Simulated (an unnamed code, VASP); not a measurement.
**One calculation of MgO, two programs**

The input INCAR:

```
SYSTEM = MgO
ALGO = Normal ; EDIFF = 1E-7
ENCUT = 520 ; GGA = PE
ISIF = 2 ; ISMEAR = 0
LASPH = .True. ; LCHARG = .False.
LREAL = .False. ; LWAVE = .False.
NBANDS = 36 ; NELM = 100
PREC = Accurate ; SIGMA = 0.05
```

KPOINTS

```
k-points
0
Gamma
  7 7 2
  0 0 0
```

The input POSCAR:

```
MgO
1.0
   -3.5213164963      0.0000000000      0.0000000000
   -1.7606582481     -3.0495495406      0.0000000000
   -0.5868860827     -0.5082582568     12.7181472718
Mg O
6 6
Direct
    0.6597208333      0.6527750000      0.0833500000
    0.6319430556      0.5972194444      0.4166833333
    0.6041652778      0.5416638889      0.7500166667
    0.2569430556      0.1805527778      0.9166833333
    0.3124986111      0.2916638889      0.2500166667
    0.2847208333      0.2361083333      0.5833500000
    0.5902763889      0.5138861111      0.9166833333
    0.6458319444      0.6249972222      0.2500166667
    0.6180541667      0.5694416667      0.5833500000
    0.3263875000      0.3194416667      0.0833500000
    0.2986097222      0.2638861111      0.4166833333
    0.2708319444      0.2083305556      0.7500166667
```

Input for the unnamed code:

```yaml
crystal:
  lattice:
    - [-3.5213164963, 0.0, 0.0]
    - [-1.7606582481, -3.0495495406, 0.0]
    - [-0.5868860827, -0.5082582568, 12.7181472718]
  atoms:
    - { symbol: Mg, position: [0.6597208333, 0.652775, 0.08335] }
    - { symbol: Mg, position: [0.6319430556, 0.5972194444, 0.4166833333] }
    - { symbol: Mg, position: [0.6041652778, 0.5416638889, 0.7500166667] }
    - { symbol: Mg, position: [0.2569430556, 0.1805527778, 0.9166833333] }
    - { symbol: Mg, position: [0.3124986111, 0.2916638889, 0.2500166667] }
    - { symbol: Mg, position: [0.2847208333, 0.2361083333, 0.58335] }
    - { symbol: O, position: [0.5902763889, 0.5138861111, 0.9166833333] }
    - { symbol: O, position: [0.6458319444, 0.6249972222, 0.2500166667] }
    - { symbol: O, position: [0.6180541667, 0.5694416667, 0.58335] }
    - { symbol: O, position: [0.3263875, 0.3194416667, 0.08335] }
    - { symbol: O, position: [0.2986097222, 0.2638861111, 0.4166833333] }
    - { symbol: O, position: [0.2708319444, 0.2083305556, 0.7500166667] }
basis:
  ecutwfc: 520.0
kpoints:
  mp_grid: { grid: [7, 7, 2] }
hamiltonian:
  xc: pbe
  pseudopotentials: { kind: paw, paw: { folder: soft_1 } }
scf:
  occupations: { method: gaussian, width: 0.05 }
output:
  forces: true
  stress: true
  eigenvalues: true
```

Alike in both runs: task single point; functional PBE; k mesh 7 × 7 × 2; occupations gaussian, width 0.05 eV; no spin polarisation.

|  | VASP | unnamed code |
| --- | --- | --- |
| version | VASP 6.6.1 | unnamed code |
| potentials or method | VASP PAW PBE potentials, release 64 (Mg, O) | scalar-relativistic, plane waves, PAW |
| plane-wave cutoff (eV) | 520 | 520 |
| valence electrons in the cell | 48 | 96 |

|  | VASP | unnamed code | unnamed code less VASP |
| --- | --- | --- | --- |
| gap on the k mesh at the Fermi level (eV) | 2.76 | 2.79 | +0.022 |
| least direct gap on the mesh (eV) | 2.76 | 2.79 | +0.022 |
| pressure (GPa) | -0.3 | 0.2 | +0.56 |
| traceless stress, the component that is largest in VASP (GPa) | 4.31 | 4.29 | -0.028 |
| rms of the force components (eV/Å) | 0.422 | 0.418 | -0.0034 |

Atom by atom the forces differ by 0.005 eV/Å (rms over components). With one functional, cell and mesh, what is left measures potentials, basis and numerics. VASP's potentials hold 48 valence electrons a cell and the unnamed code's 96, so a difference there can come from the potentials and not from the codes.

Cost of the runs:

|  | unnamed code | VASP |
| --- | --- | --- |
| wall time | 32 s | not given |
| run on | 2 threads | 1 core |
| processor | Arm Neoverse N1 | Intel Xeon 8259CL |
| launch command | `dft run input.yaml --threads 2 --pin off --max-ram 4096MiB --backend cpu --events-out ev --progress --plain --runs-dir out` | `mpirun -np 1 vasp_std > vasp.out` |

Each run was timed once on a host shared with other jobs, which can slow it. A run may also have computed things that aren't shown. The unnamed code was a development build. These times show the scale of the cost.
